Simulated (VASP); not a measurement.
Write the native input for VASP 6.6.1 that does the following.

| Quantity | Value |
| --- | --- |
| Task | single point |
| Functional | LDA |
| Potentials or basis | VASP PAW LDA potentials, release 64 (Sr_sv, O) |
| Cutoff | 600 eV |
| k mesh | 8 × 8 × 8 |
| Occupations | gaussian, width 0.02 eV |
| Spin | no spin polarisation |
| Dipole correction | no |
| Further INCAR settings | ALGO = Normal; EDIFF = 1e-06; NBANDS = 15 |

The structure of SrO lies in POSCAR:

```
SrO
1.0
    0.0000000000      2.5323402389      2.5323402389
    2.5323402389      0.0000000000      2.5323402389
    2.5323402389      2.5323402389      0.0000000000
Sr O
1 1
Direct
    0.0000000000      0.0000000000      0.0000000000
    0.5000000000      0.5000000000      0.5000000000
```

One way to write it, as run:

INCAR

```
SYSTEM = SrO
ALGO = Normal
EDIFF = 1E-6
ENCUT = 600
GGA = CA
GGA_COMPAT = .FALSE.
ISIF = 2
ISMEAR = 0
LASPH = .TRUE.
LCHARG = .FALSE.
LREAL = .FALSE.
LWAVE = .FALSE.
NBANDS = 15
NELM = 120
PREC = Accurate
SIGMA = 0.02
```

KPOINTS

```
k-points
0
G
  8 8 8
  0 0 0
```

Potentials or basis: VASP PAW LDA potentials, release 64 (Sr_sv, O).

Command:

```console
$ cat potpaw_LDA.64/Sr_sv/POTCAR potpaw_LDA.64/O/POTCAR > POTCAR
$ mpirun -np 1 vasp_std > vasp.out
```

It gave:

```json
{
  "Pressure": "0.7 GPa",
  "Band gap on the k mesh": "3.06 eV (least direct gap 3.11 eV)"
}
```

Wall time 21 s on 1 thread of Intel Xeon 8481C, on a shared host, peak memory 0.16 GiB.
